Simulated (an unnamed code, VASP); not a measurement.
# Two plane-wave programs on BeAl3

```
Be Al
1.0
     2.84726    0.00000    0.00000
    -1.42363    2.46580    0.00000
     0.00000    0.00000    8.44904
Be Al
1 3
Direct
  0.33333 0.66667 0.50000
  0.00000 0.00000 0.72469
  0.33333 0.66667 0.00000
  0.00000 0.00000 0.27531
```

Alike in both runs: task relaxation of cell and atoms; functional PBE; k mesh 18 × 18 × 6; occupations gaussian, width 0.1 eV; no spin polarisation.

|  | VASP | unnamed code |
| --- | --- | --- |
| version | VASP 6.6.1 | unnamed code |
| potentials or method | VASP PAW PBE potentials, release 64 (Be, Al) | scalar-relativistic, plane waves, PAW |
| plane-wave cutoff (eV) | 600 | 420 |
| valence electrons in the cell | 11 | 11 |

The unnamed code gave:

```
gap on the k mesh at the Fermi level, each at its own relaxed structure (eV)  : none
relaxed volume (Å³/atom)                                                      : 14.70
relaxed length of the cell vector where the two differ most in proportion (Å) : 8.780
```

Question: What did VASP give for the same quantities?

Answer: gap on the k mesh at the Fermi level, each at its own relaxed structure (eV): none; relaxed volume (Å³/atom): 14.69; relaxed length of the cell vector where the two differ most in proportion (Å): 8.788.

A gap of «none» marks a metal or a gap that the smearing closes.

Cost of the runs:

|  | VASP | unnamed code |
| --- | --- | --- |
| wall time | not given | 142 s |
| run on | 1 core | 1 thread |
| processor | virtual AMD Turin | Arm Neoverse N1 |
| launch command | `mpirun -np 1 vasp_std > vasp.out` | `dft run input.yaml --threads 1 --pin off --max-ram 2048MiB --backend cpu --events-out ev --progress --plain --runs-dir out` |

Each run was timed once on a host shared with other jobs, which can slow it. The unnamed code's time covers its whole relaxation, of 7 steps. The unnamed code was a development build.
